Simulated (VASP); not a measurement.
# Pr4O (P4/mmm) in VASP: a series of runs

Runs on Pr4O. Level: PBE. Tasks: single point, relaxation of cell and atoms.

All numbers are computed with VASP 6.6.1; they aren't measurements. Logs are shortened: lines on timing, memory, paths and dates and some standing lists are left out, and cuts for length are marked.

### 1 The cell of the first run

It takes space group P4/mmm (No. 123, tetragonal). The conventional cell has a = 6.550 Å, b = 6.550 Å, c = 3.275 Å, α = 90.00°, β = 90.00°, γ = 90.00°. Pr (site symmetry m2m) has 2 O at 2.78 Å and 6 Pr at 3.18 to 3.37 Å within 3.7 Å. O (site symmetry 4/mmm) has 8 Pr at 2.78 Å and 2 O at 3.28 Å within 3.7 Å.

The cell was generated, and may not be a known phase.

### 2 Single point, PBE

INCAR

```
  ALGO = Normal
  EDIFF = 1E-6
  ENCUT = 520
  GGA = PE
  ISIF = 2
  ISMEAR = 0
  LASPH = True
  LCHARG = False
  LREAL = False
  LWAVE = False
  NBANDS = 37
  NELM = 100
  PREC = Accurate
  SIGMA = 0.1
```

KPOINTS

```
k-points
0
Gamma
  6 6 12
```

POSCAR

```
Pr4O
1.0
    6.5502699663      0.0000000000      0.0000000000
    0.0000000000      6.5502699663      0.0000000000
    0.0000000000      0.0000000000      3.2754655080
Pr O
4 1
Direct
    0.7427618957      0.7427618957      0.5000000000
    0.2572381043      0.2572381043      0.5000000000
    0.2572381043      0.7427618957      0.5000000000
    0.7427618957      0.2572381043      0.5000000000
    0.5000000000      0.5000000000      0.0000000000
```

Potentials or basis: VASP PAW PBE potentials, release 64 (Pr, O).

Command:

```sh
$ cat potpaw_PBE.64/Pr/POTCAR potpaw_PBE.64/O/POTCAR > POTCAR
$ mpirun -np 1 vasp_std > vasp.out
```

OUTCAR:

```text
EDIFF = 1E-6
   ENCUT = 520
   GGA = PE
   ISIF = 2
   ISMEAR = 0
   LASPH = True
   LREAL = False
   NELM = 100
   PREC = Accurate

 ion  position               nearest neighbor table
   1  0.743  0.743  0.500-   3 3.18   4 3.18   3 3.37   4 3.37
   2  0.257  0.257  0.500-   3 3.18   4 3.18   3 3.37   4 3.37
   3  0.257  0.743  0.500-   1 3.18   2 3.18   2 3.37   1 3.37
   4  0.743  0.257  0.500-   1 3.18   2 3.18   2 3.37   1 3.37
   5  0.500  0.500  0.000-

  LATTYP: Found a simple tetragonal cell.
 ALAT       =     6.5502699663
 C/A-ratio  =     0.5000504597

  Lattice vectors:

 A1 = (   6.5502699663,   0.0000000000,   0.0000000000)
 A2 = (   0.0000000000,   6.5502699663,   0.0000000000)
 A3 = (   0.0000000000,   0.0000000000,   3.2754655080)

Analysis of symmetry for initial positions (statically):
=====================================================================
 Subroutine PRICEL returns:
 Original cell was already a primitive cell.

 Routine SETGRP: Setting up the symmetry group for a
 simple tetragonal supercell.

 Subroutine GETGRP returns: Found 16 space group operations
 (whereof 16 operations were pure point group operations)
 out of a pool of 16 trial point group operations.

The static configuration has the point symmetry D_4h.

Analysis of symmetry for dynamics (positions and initial velocities):
=====================================================================
 Subroutine PRICEL returns:
 Original cell was already a primitive cell.

 Routine SETGRP: Setting up the symmetry group for a
 simple tetragonal supercell.

 Subroutine GETGRP returns: Found 16 space group operations
 (whereof 16 operations were pure point group operations)
 out of a pool of 16 trial point group operations.

The dynamic configuration has the point symmetry D_4h.

 Subroutine INISYM returns: Found 16 space group operations
 (whereof 16 operations are pure point group operations),
 and found     1 'primitive' translations

----------------------------------------------------------------------------------------

                                     Primitive cell

  volume of cell :     140.5372

  direct lattice vectors                    reciprocal lattice vectors
     6.550269966  0.000000000  0.000000000     0.152665463  0.000000000  0.000000000
     0.000000000  6.550269966  0.000000000     0.000000000  0.152665463  0.000000000
     0.000000000  0.000000000  3.275465508     0.000000000  0.000000000  0.305300116

  length of vectors
     6.550269966  6.550269966  3.275465508     0.152665463  0.152665463  0.305300116

  position of ions in fractional coordinates (direct lattice)
     0.742761896  0.742761896  0.500000000
     0.257238104  0.257238104  0.500000000
     0.257238104  0.742761896  0.500000000
     0.742761896  0.257238104  0.500000000
     0.500000000  0.500000000  0.000000000

  ion indices of the primitive-cell ions
   primitive index   ion index
                 1           1
                 2           2
                 3           3
                 4           4
                 5           5

----------------------------------------------------------------------------------------

 KPOINTS: k-points

Automatic generation of k-mesh.
 Grid dimensions read from file:
 generate k-points for:    6    6   12

 Generating k-lattice:

  Cartesian coordinates                     Fractional coordinates (reciprocal lattice)
     0.025444244  0.000000000  0.000000000     0.166666667  0.000000000  0.000000000
     0.000000000  0.025444244  0.000000000     0.000000000  0.166666667  0.000000000
     0.000000000  0.000000000  0.025441676     0.000000000  0.000000000  0.083333333

  Length of vectors
     0.025444244  0.025444244  0.025441676

  Shift w.r.t. Gamma in fractional coordinates (k-lattice)
     0.000000000  0.000000000  0.000000000

 Subroutine IBZKPT returns following result:
 ===========================================

 Found     70 irreducible k-points:

 Following reciprocal coordinates:
            Coordinates               Weight
  0.000000  0.000000  0.000000      1.000000
  0.166667  0.000000  0.000000      4.000000
  0.333333  0.000000  0.000000      4.000000
  0.500000  0.000000  0.000000      2.000000
  0.166667  0.166667  0.000000      4.000000
  0.333333  0.166667  0.000000      8.000000
[... 16 lines left out ...]
  0.333333  0.000000  0.166667      8.000000
  0.500000  0.000000  0.166667      4.000000
 [... further k-points ...]
   k-points           NKPTS =     70   k-points in BZ     NKDIM =     70   number of bands    NBANDS=     37
   number of dos      NEDOS =    301   number of ions     NIONS =      5
   total plane-waves  NPLWV =  60000
   dimension x,y,z NGX =    50 NGY =   50 NGZ =   24
   dimension x,y,z NGXF=   100 NGYF=  100 NGZF=   48
   ions per type =               4   1
   NGX,Y,Z   is equivalent  to a cutoff of  12.69, 12.69, 12.18 a.u.
   NGXF,Y,Z  is equivalent  to a cutoff of  25.38, 25.38, 24.36 a.u.
 SYSTEM =  unknown system
   PREC   = accura    normal or accurate (medium, high low for compatibility)
   ISTART =      0    job   : 0-new  1-cont  2-samecut
   ICHARG =      2    charge: 1-file 2-atom 10-const
   ISPIN  =      1    spin polarized calculation?
   LNONCOLLINEAR =      F non collinear calculations
   LSORBIT =      F    spin-orbit coupling
   LASPH  =      T    aspherical Exc in radial PAW
   ENCUT  =  520.0 eV  38.22 Ry    6.18 a.u.  12.18 12.18  6.09*2*pi/ulx,y,z
   NELM   =    100;   NELMIN=  2; NELMDL= -5     # of ELM steps
   EDIFF  = 0.1E-05   stopping-criterion for ELM
   LREAL  =      F    real-space projection
   EDIFFG = 0.1E-04   stopping-criterion for IOM
   NSW    =      0    number of steps for IOM
   IBRION =     -1    ionic relax: 0-MD 1-quasi-New 2-CG
   NFREE  =      0    steps in history (QN), initial steepest desc. (CG)
   ISIF   =      2    stress and relaxation
   ISYM   =      2    0-nonsym 1-usesym 2-fastsym
   POTIM  = 0.5000    time-step for ionic-motion
   TEBEG  =    0.0;   TEEND  =   0.0 temperature during run
   PSTRESS=    0.0 pullay stress
   NELECT =      58.0000    total number of electrons
   NUPDOWN=      -1.0000    fix difference up-down
   EMIN   =  10.00;   EMAX   =-10.00  energy-range for DOS
   EFERMI =   0.00;   METHOD = LEGACY
   ISMEAR =     0;   SIGMA  =   0.10  broadening in eV -4-tet -1-fermi 0-gaus
   EFERMI_NEDOS =   21; number of points for ismear=-14 and -15
   IALGO  =     38    algorithm
   IMIX   =      4    mixing-type and parameters
     AMIX     =   0.40;   BMIX     =  1.00
     AMIX_MAG =   1.60;   BMIX_MAG =  1.00
  volume/ion in A,a.u.               =      28.11       189.68
  Fermi-wavevector in a.u.,A,eV,Ry     =   1.218860  2.303311 20.213070  1.485619
  Thomas-Fermi vector in A             =   2.354132
   LORBIT       =      0    0 simple, 1 ext, 2 COOP (PROOUT), +10 PAW based schemes
   GGA     = PE    functional components
   LHFCALC =     F    Hartree Fock is set to
   AEXX    =    0.0000 exact exchange contribution
   IVDW    =     0    specifies the selected vdW correction
   LEPSILON=     F    determine dielectric tensor
   LRPA    =     F    only Hartree local field effects (RPA)
 non-spin polarized calculation
 Gauss-broadening in eV      SIGMA  =   0.10
  energy-cutoff  :      520.00
  volume of cell :      140.54
 maximum number of plane-waves:      3824
 NGX is ok and might be reduce to    50

 number of electron      58.0000004 magnetization

 Free energy of the ion-electron system (eV)
  ---------------------------------------------------
  ext. energy  EPLUGINS =         0.00000000
  ---------------------------------------------------
  free energy    TOTEN  =       -27.15635244 eV

  energy without entropy =      -26.88860629  energy(sigma->0) =      -27.02247936

 E-fermi :   6.2408     XC(G=0): -10.1454

 val. band max:        6.2405841631   @ k =   0.5000   0.0000   0.0833
 cond. band min:       6.2410986800   @ k =   0.3333   0.1667   0.2500
 fundamental gap:      0.0005145170
 Fermi energy:         6.2407506220

 k-point     1 :       0.0000    0.0000    0.0000
  band No.  band energies     occupation
      1     -29.9166      2.00000
      2     -29.7172      2.00000
      3     -29.7172      2.00000
      4     -29.5272      2.00000
      5     -13.7387      2.00000
      6     -12.7662      2.00000
[... 29 lines left out ...]
     36       6.3966      0.02754
     37       6.3969      0.02718

 k-point     2 :       0.1667    0.0000    0.0000
  band No.  band energies     occupation
      1     -29.9050      2.00000
      2     -29.7296      2.00000
      3     -29.7061      2.00000
      4     -29.5389      2.00000
      5     -13.7036      2.00000
      6     -12.7108      2.00000
[... 29 lines left out ...]
     36       6.3916      0.03294
     37       6.4044      0.02068

 k-point     3 :       0.3333    0.0000    0.0000
  band No.  band energies     occupation
      1     -29.8748      2.00000
      2     -29.7613      2.00000
      3     -29.6771      2.00000
      4     -29.5694      2.00000
      5     -13.6314      2.00000
      6     -12.6351      2.00000
[... 29 lines left out ...]
     36       6.4006      0.02381
     37       6.4221      0.01032

 k-point     4 :       0.5000    0.0000    0.0000
  band No.  band energies     occupation
      1     -29.8498      2.00000
      2     -29.7870      2.00000
      3     -29.6529      2.00000
      4     -29.5942      2.00000
      5     -13.5940      2.00000
      6     -12.6556      2.00000
[... 29 lines left out ...]
     36       6.4180      0.01217
     37       6.4313      0.00706
[... 683 lines left out ...]
      1     -29.8585      2.00000
      2     -29.6850      2.00000
      3     -29.6618      2.00000
      4     -29.4959      2.00000
      5     -13.5697      2.00000
      6     -12.6489      2.00000
[... 29 lines left out ...]
     36       6.4463      0.00365
     37       6.4568      0.00224

 k-point    23 :       0.3333    0.0000    0.1667
  band No.  band energies     occupation
      1     -29.8285      2.00000
      2     -29.7163      2.00000
      3     -29.6330      2.00000
      4     -29.5260      2.00000
      5     -13.5027      2.00000
      6     -12.5729      2.00000
[... 29 lines left out ...]
     36       6.4367      0.00559
     37       6.4388      0.00510

 k-point    24 :       0.5000    0.0000    0.1667
  band No.  band energies     occupation
      1     -29.8037      2.00000
      2     -29.7419      2.00000
      3     -29.6089      2.00000
      4     -29.5507      2.00000
      5     -13.4685      2.00000
      6     -12.5916      2.00000
[... 29 lines left out ...]
     36       6.4228      0.01002
     37       6.4601      0.00192

 [... further k-points ...]

------------------------ aborting loop because EDIFF is reached ----------------------------------------

  FORCE on cell =-STRESS in cart. coord.  units (eV):
  Direction    XX          YY          ZZ          XY          YZ          ZX
  --------------------------------------------------------------------------------------
  -------------------------------------------------------------------------------------
  Total       -9.5666316     -9.5666316     -9.0728888      0.0000000      0.0000000     -0.0000000
  in kB     -109.0631922   -109.0631922   -103.4343381      0.0000000      0.0000000     -0.0000000
  external PRESSURE =    -107.1869075 kB  Pullay stress =       0.0000000 kB

 VOLUME and BASIS-vectors are now :
 -----------------------------------------------------------------------------
  energy-cutoff  :      520.00
  volume of cell :      140.54
      direct lattice vectors                 reciprocal lattice vectors
     6.550269966  0.000000000  0.000000000     0.152665463  0.000000000  0.000000000
     0.000000000  6.550269966  0.000000000     0.000000000  0.152665463  0.000000000
     0.000000000  0.000000000  3.275465508     0.000000000  0.000000000  0.305300116

 POSITION                                       TOTAL-FORCE (eV/Angst)
 -----------------------------------------------------------------------------------
      4.86529      4.86529      1.63773        -0.397596     -0.397596      0.000000
      1.68498      1.68498      1.63773         0.397596      0.397596      0.000000
      1.68498      4.86529      1.63773         0.397596     -0.397596     -0.000000
      4.86529      1.68498      1.63773        -0.397596      0.397596      0.000000
      3.27513      3.27513      0.00000         0.000000      0.000000      0.000000
 -----------------------------------------------------------------------------------
    total drift:                                0.000000      0.000000     -0.000000

  FREE ENERGIE OF THE ION-ELECTRON SYSTEM (eV)
  ---------------------------------------------------
  free  energy   TOTEN  =       -27.1563524391 eV

  energy  without entropy=      -26.8886062860  energy(sigma->0) =      -27.02247936
```

Wall time 20 min (1 thread of Intel Xeon 6975P-C (Granite Rapids), shared host); peak memory 0.45 GiB.

Results:

* Free energy: -27.1564 eV
* Pressure: -10.7 GPa
* Largest force: 0.562 eV/Å
* Band gap on the k mesh: zero (bands 29 and 30 overlap by 0.15 eV)

Forces in eV/Å, atoms in the order of the input:
```
Pr  -0.398 -0.398  0.000
Pr   0.398  0.398  0.000
Pr   0.398 -0.398  0.000
Pr  -0.398  0.398  0.000
O    0.000  0.000  0.000
```

Stress tensor (GPa, compression positive):
```
-10.91   0.00   0.00
  0.00 -10.91   0.00
  0.00   0.00 -10.34
```

Caveat: the highest band is partly filled, so the run has too few bands; the cell stands under tension; spin-orbit coupling is left out, which moves the levels of the heavy elements; the run has no spin polarisation; semilocal functionals describe open f shells poorly, which spoils levels, moments and volumes. Spin polarisation is off, so any magnetic state and its effect on volume and gap are missing.

[end of part 1 of 2]
